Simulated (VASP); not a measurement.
# Ru (Fd-3m) in VASP: a series of runs, part 2 of 2

VASP 6.6.1.

## Step 4: Single point, PBE

File INCAR:

```
PREC = Accurate
ENCUT = 520
EDIFF = 1E-6
ISMEAR = 0
SIGMA = 0.2
LREAL = F
LASPH = T
NELM = 100
ALGO = Normal
ISIF = 2
LWAVE = F
LCHARG = F
GGA = PE
NBANDS = 21
```

File KPOINTS:

```
regular mesh
0
Gamma
  10 10 10
```

File POSCAR:

```
Ru
1.0
    0.0000000000      2.7269856412      2.7269856412
    2.7269856412      0.0000000000      2.7269856412
    2.7269856412      2.7269856412      0.0000000000
Ru
2
Direct
    0.0000000000      0.0000000000      0.0000000000
    0.2500000000      0.2500000000      0.2500000000
```

Potentials or basis: VASP PAW PBE potentials, release 64 (Ru_pv).

On the command line:

```
$ cat potpaw_PBE.64/Ru_pv/POTCAR > POTCAR
$ mpirun -np 1 vasp_std > vasp.out
```

OUTCAR:

```text
PREC = Accurate
   ENCUT = 520
   EDIFF = 1E-6
   ISMEAR = 0
   LREAL = F
   LASPH = T
   NELM = 100
   ISIF = 2
   GGA = PE

 ion  position               nearest neighbor table
   1  0.000  0.000  0.000-   2 2.36   2 2.36   2 2.36   2 2.36
   2  0.250  0.250  0.250-   1 2.36   1 2.36   1 2.36   1 2.36

  LATTYP: Found a face centered cubic cell.
 ALAT       =     5.4539712824

  Lattice vectors:

 A1 = (   0.0000000000,   2.7269856412,   2.7269856412)
 A2 = (   2.7269856412,   0.0000000000,   2.7269856412)
 A3 = (   2.7269856412,   2.7269856412,   0.0000000000)

Analysis of symmetry for initial positions (statically):
=====================================================================
 Subroutine PRICEL returns:
 Original cell was already a primitive cell.

 Routine SETGRP: Setting up the symmetry group for a
 face centered cubic supercell.

 Subroutine GETGRP returns: Found 48 space group operations
 (whereof 24 operations were pure point group operations)
 out of a pool of 48 trial point group operations.

The static configuration has the point symmetry T_d .
 The point group associated with its full space group is O_h .

Analysis of symmetry for dynamics (positions and initial velocities):
=====================================================================
 Subroutine PRICEL returns:
 Original cell was already a primitive cell.

 Routine SETGRP: Setting up the symmetry group for a
 face centered cubic supercell.

 Subroutine GETGRP returns: Found 48 space group operations
 (whereof 24 operations were pure point group operations)
 out of a pool of 48 trial point group operations.

The dynamic configuration has the point symmetry T_d .
 The point group associated with its full space group is O_h .

 Subroutine INISYM returns: Found 48 space group operations
 (whereof 24 operations are pure point group operations),
 and found     1 'primitive' translations

----------------------------------------------------------------------------------------

                                     Primitive cell

  volume of cell :      40.5582

  direct lattice vectors                    reciprocal lattice vectors
     0.000000000  2.726985641  2.726985641    -0.183352634  0.183352634  0.183352634
     2.726985641  0.000000000  2.726985641     0.183352634 -0.183352634  0.183352634
     2.726985641  2.726985641  0.000000000     0.183352634  0.183352634 -0.183352634

  length of vectors
     3.856540078  3.856540078  3.856540078     0.317576078  0.317576078  0.317576078

  position of ions in fractional coordinates (direct lattice)
     0.000000000  0.000000000  0.000000000
     0.250000000  0.250000000  0.250000000

  ion indices of the primitive-cell ions
   primitive index   ion index
                 1           1
                 2           2

----------------------------------------------------------------------------------------

 KPOINTS: regular mesh

Automatic generation of k-mesh.
 Grid dimensions read from file:
 generate k-points for:   10   10   10

 Generating k-lattice:

  Cartesian coordinates                     Fractional coordinates (reciprocal lattice)
    -0.018335263  0.018335263  0.018335263     0.100000000  0.000000000  0.000000000
     0.018335263 -0.018335263  0.018335263     0.000000000  0.100000000  0.000000000
     0.018335263  0.018335263 -0.018335263     0.000000000  0.000000000  0.100000000

  Length of vectors
     0.031757608  0.031757608  0.031757608

  Shift w.r.t. Gamma in fractional coordinates (k-lattice)
     0.000000000  0.000000000  0.000000000

 Subroutine IBZKPT returns following result:
 ===========================================

 Found     47 irreducible k-points:

 Following reciprocal coordinates:
            Coordinates               Weight
  0.000000  0.000000  0.000000      1.000000
  0.100000  0.000000  0.000000      8.000000
  0.200000  0.000000  0.000000      8.000000
  0.300000  0.000000  0.000000      8.000000
  0.400000  0.000000  0.000000      8.000000
  0.500000  0.000000  0.000000      4.000000
[... 16 lines left out ...]
  0.300000  0.300000  0.000000      6.000000
  0.400000  0.300000  0.000000     24.000000
 [... further k-points ...]
   k-points           NKPTS =     47   k-points in BZ     NKDIM =     47   number of bands    NBANDS=     21
   number of dos      NEDOS =    301   number of ions     NIONS =      2
   total plane-waves  NPLWV =  27000
   dimension x,y,z NGX =    30 NGY =   30 NGZ =   30
   dimension x,y,z NGXF=    60 NGYF=   60 NGZF=   60
   ions per type =               2
   NGX,Y,Z   is equivalent  to a cutoff of  12.93, 12.93, 12.93 a.u.
   NGXF,Y,Z  is equivalent  to a cutoff of  25.86, 25.86, 25.86 a.u.
 SYSTEM =  unknown system
   PREC   = accura    normal or accurate (medium, high low for compatibility)
   ISTART =      0    job   : 0-new  1-cont  2-samecut
   ICHARG =      2    charge: 1-file 2-atom 10-const
   ISPIN  =      1    spin polarized calculation?
   LNONCOLLINEAR =      F non collinear calculations
   LSORBIT =      F    spin-orbit coupling
   LASPH  =      T    aspherical Exc in radial PAW
   ENCUT  =  520.0 eV  38.22 Ry    6.18 a.u.   7.17  7.17  7.17*2*pi/ulx,y,z
   NELM   =    100;   NELMIN=  2; NELMDL= -5     # of ELM steps
   EDIFF  = 0.1E-05   stopping-criterion for ELM
   LREAL  =      F    real-space projection
   EDIFFG = 0.1E-04   stopping-criterion for IOM
   NSW    =      0    number of steps for IOM
   IBRION =     -1    ionic relax: 0-MD 1-quasi-New 2-CG
   NFREE  =      0    steps in history (QN), initial steepest desc. (CG)
   ISIF   =      2    stress and relaxation
   ISYM   =      2    0-nonsym 1-usesym 2-fastsym
   POTIM  = 0.5000    time-step for ionic-motion
   TEBEG  =    0.0;   TEEND  =   0.0 temperature during run
   PSTRESS=    0.0 pullay stress
   NELECT =      28.0000    total number of electrons
   NUPDOWN=      -1.0000    fix difference up-down
   EMIN   =  10.00;   EMAX   =-10.00  energy-range for DOS
   EFERMI =   0.00;   METHOD = LEGACY
   ISMEAR =     0;   SIGMA  =   0.20  broadening in eV -4-tet -1-fermi 0-gaus
   EFERMI_NEDOS =   21; number of points for ismear=-14 and -15
   IALGO  =     38    algorithm
   IMIX   =      4    mixing-type and parameters
     AMIX     =   0.40;   BMIX     =  1.00
     AMIX_MAG =   1.60;   BMIX_MAG =  1.00
  volume/ion in A,a.u.               =      20.28       136.85
  Fermi-wavevector in a.u.,A,eV,Ry     =   1.446887  2.734220 28.483557  2.093482
  Thomas-Fermi vector in A             =   2.564905
   LORBIT       =      0    0 simple, 1 ext, 2 COOP (PROOUT), +10 PAW based schemes
   GGA     = PE    functional components
   LHFCALC =     F    Hartree Fock is set to
   AEXX    =    0.0000 exact exchange contribution
   IVDW    =     0    specifies the selected vdW correction
   LEPSILON=     F    determine dielectric tensor
   LRPA    =     F    only Hartree local field effects (RPA)
 non-spin polarized calculation
 Gauss-broadening in eV      SIGMA  =   0.20
  energy-cutoff  :      520.00
  volume of cell :       40.56
 maximum number of plane-waves:      1106
 NGX is ok and might be reduce to    30
   NGX = 15   NGY = 15   NGZ = 15

 number of electron      28.0000004 magnetization

 Free energy of the ion-electron system (eV)
  ---------------------------------------------------
  ext. energy  EPLUGINS =         0.00000000
  ---------------------------------------------------
  free energy    TOTEN  =       -16.11116293 eV

  energy without entropy =      -16.07548157  energy(sigma->0) =      -16.09332225

 E-fermi :   7.0292     XC(G=0): -11.3364

 val. band max:        6.9666961888   @ k =   0.2000   0.2000   0.0000
 cond. band min:       7.0389638810   @ k =   0.4000   0.3000   0.0000
 fundamental gap:      0.0722676922
 Fermi energy:         7.0292023718

 k-point     1 :       0.0000    0.0000    0.0000
  band No.  band energies     occupation
      1     -36.1083      2.00000
      2     -36.1083      2.00000
      3     -36.1083      2.00000
      4     -35.2337      2.00000
      5     -35.2337      2.00000
      6     -35.2337      2.00000
[... 13 lines left out ...]
     20      19.6039      0.00000
     21      20.0756      0.00000

 k-point     2 :       0.1000    0.0000    0.0000
  band No.  band energies     occupation
      1     -36.1184      2.00000
      2     -36.1184      2.00000
      3     -36.1065      2.00000
      4     -35.2364      2.00000
      5     -35.2231      2.00000
      6     -35.2231      2.00000
[... 520 lines left out ...]
 k-point    24 :       0.4000    0.3000    0.0000
  band No.  band energies     occupation
      1     -36.2702      2.00000
      2     -36.2626      2.00000
      3     -35.8798      2.00000
      4     -35.4755      2.00000
      5     -35.0709      2.00000
      6     -35.0645      2.00000
[... 13 lines left out ...]
     20      13.9220      0.00000
     21      17.9563      0.00000

 [... further k-points ...]
[... 5 lines left out ...]
  --------------------------------------------------------------------------------------
  -------------------------------------------------------------------------------------
  Total        0.0860484      0.0860484      0.0860484      0.0000000     -0.0000000      0.0000000
  in kB        3.3991833      3.3991833      3.3991833      0.0000000     -0.0000000      0.0000000
  external PRESSURE =       3.3991833 kB  Pullay stress =       0.0000000 kB

 VOLUME and BASIS-vectors are now :
 -----------------------------------------------------------------------------
  energy-cutoff  :      520.00
  volume of cell :       40.56
      direct lattice vectors                 reciprocal lattice vectors
     0.000000000  2.726985641  2.726985641    -0.183352634  0.183352634  0.183352634
     2.726985641  0.000000000  2.726985641     0.183352634 -0.183352634  0.183352634
     2.726985641  2.726985641  0.000000000     0.183352634  0.183352634 -0.183352634

 POSITION                                       TOTAL-FORCE (eV/Angst)
 -----------------------------------------------------------------------------------
      0.00000      0.00000      0.00000        -0.000000     -0.000000      0.000000
      1.36349      1.36349      1.36349         0.000000      0.000000     -0.000000
 -----------------------------------------------------------------------------------
    total drift:                                0.000000     -0.000000      0.000000

  FREE ENERGIE OF THE ION-ELECTRON SYSTEM (eV)
  ---------------------------------------------------
  free  energy   TOTEN  =       -16.1111629332 eV

  energy  without entropy=      -16.0754815680  energy(sigma->0) =      -16.09332225
```

OSZICAR:

```text
N       E                     dE             d eps       ncg     rms          rms(c)
DAV:   1     0.286337794010E+03    0.28634E+03   -0.16984E+04  1974   0.136E+03
DAV:   2    -0.110827326902E+02   -0.29742E+03   -0.28750E+03  2099   0.416E+02
DAV:   3    -0.165913088119E+02   -0.55086E+01   -0.54578E+01  2234   0.646E+01
DAV:   4    -0.166495908590E+02   -0.58282E-01   -0.58256E-01  2673   0.605E+00
DAV:   5    -0.166505236376E+02   -0.93278E-03   -0.93262E-03  2343   0.566E-01    0.116E+01
DAV:   6    -0.161467084460E+02    0.50382E+00   -0.15031E+00  2074   0.110E+01    0.390E+00
DAV:   7    -0.161183895430E+02    0.28319E-01   -0.51170E-02  2414   0.196E+00    0.161E+00
DAV:   8    -0.161110875353E+02    0.73020E-02   -0.12476E-02  2064   0.932E-01    0.108E-01
DAV:   9    -0.161111193809E+02   -0.31846E-04   -0.27931E-04  2419   0.160E-01    0.482E-02
DAV:  10    -0.161111632435E+02   -0.43863E-04   -0.32123E-05  2204   0.457E-02    0.329E-03
DAV:  11    -0.161111629332E+02    0.31024E-06   -0.83462E-07  1831   0.675E-03
   1 F= -.16111163E+02 E0= -.16093322E+02  d E =-.356814E-01
```

It took 16 s on 1 thread of AMD EPYC 9R45 (Zen 5), shared host; peak memory 0.15 GiB.

Results:

```yaml
Free_energy: -16.1112 eV
Pressure: 0.3 GPa
Band_gap_on_the_k_mesh: zero (band 14 reaches 7.50 eV, above the bottom of band 15 at 6.53 eV)
```

## Step 5: Summary

```tsv
smearing	gap on the mesh (eV)	pressure (GPa)
gaussian 0.05 eV	none	0.3
methfessel-paxton 0.2 eV	none	0.2
gaussian 0.2 eV	none	0.3
```

Alike in all rows: task single point; level PBE; potentials or basis VASP PAW PBE potentials, release 64 (Ru_pv); no spin polarisation; cell as given; k mesh 10 × 10 × 10; cutoff (eV) 520.

Every run on the cell as given and a fine mesh finds a metal.

Absolute energies hang on the potentials; compare differences alone.
